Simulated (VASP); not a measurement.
InSe2, 6 atoms in the cell. The structure is tetragonal, space group P4/nmm (No. 129). Conventional cell: a = 3.712 Å, b = 3.712 Å, c = 8.962 Å, α = 90.00°, β = 90.00°, γ = 90.00°. In (site symmetry 4mm) has 9 Se at 2.70 to 3.24 Å and 4 In at 3.71 Å within 3.8 Å. Se (site symmetry 4mm) has 5 In at 2.70 to 3.03 Å and 12 Se at 3.56 to 3.77 Å within 3.8 Å. Se (site symmetry -4m2) has 4 Se at 2.63 Å and 4 In at 3.24 Å within 3.5 Å. 

* Program: VASP 6.6.1
* Task: single point
* Functional: PBE
* Potentials or basis: VASP PAW PBE potentials, release 64 (In_d, Se)
* Cutoff: 500 eV
* k mesh: 12 × 12 × 6
* Occupations: gaussian, width 0.15 eV
* Spin: no spin polarisation
* Dipole correction: no
* Further INCAR settings: ALGO = Normal; EDIFF = 1e-06; NBANDS = 34

Potentials or basis: VASP PAW PBE potentials, release 64 (In_d, Se).

Launch:

```bash
$ cat potpaw_PBE.64/In_d/POTCAR potpaw_PBE.64/Se/POTCAR > POTCAR
$ mpirun -np 1 vasp_std > vasp.out
```

Hardware: 1 thread of Oxide Virtual Turin-like Processor (shared host).

Task: Estimate the wall time of this run.

Result: It took 7.6 min on 1 thread of Oxide Virtual Turin-like Processor, on a shared host, peak memory 0.44 GiB. Counts: scf iterations 13, k points 112.
